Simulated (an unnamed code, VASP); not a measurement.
## FeO in VASP and in the unnamed code

```
Fe O
1.0
     0.00000    2.15540    2.15540
     2.15540    0.00000    2.15540
     2.15540    2.15540    0.00000
Fe O
1 1
Direct
  0.00000 0.00000 0.00000
  0.50000 0.50000 0.50000
```

Alike in both runs: task single point; functional PBE; k mesh 11 × 11 × 11; occupations gaussian, width 0.029 eV; collinear spin.

|  | VASP | unnamed code |
| --- | --- | --- |
| version | VASP 6.6.1 | unnamed code |
| potentials or method | VASP PAW PBE potentials, release 64 (Fe, O), cutoff 520 eV | all-electron LAPW, scalar-relativistic |

The unnamed code gave:

* gap on the k mesh at the Fermi level (eV): none
* pressure (GPa): -0.4
* net moment per atom (μB): 2.00
* size of the moment on the site where the two differ most (μB): 0.32

Task: What did VASP give for the same quantities?

Result: gap on the k mesh at the Fermi level (eV): none; pressure (GPa): -0.2; net moment per atom (μB): 2.00; size of the moment on the site where the two differ most (μB): 0.30.

Site moments also hang on the region over which each program counts them. A gap of «none» marks a metal or a gap that the smearing closes. The unnamed code ran all-electron here, and VASP with PAW potentials.

Cost of the runs:

|  | VASP | unnamed code |
| --- | --- | --- |
| wall time | not given | 11 s |
| run on | 1 core | 2 threads |
| processor | Intel Xeon Platinum 8488C (Sapphire Rapids) | Arm Neoverse V2 |
| launch command | `mpirun -np 1 vasp_std > vasp.out` | `dft run input.yaml --threads 2 --pin off --max-ram 6144MiB --backend cpu --events-out ev --progress --plain --runs-dir out` |

Each run was timed once on a host shared with other jobs, which can slow it. A time includes anything else that the run computed. The unnamed code was a development build. These times show the scale of the cost.
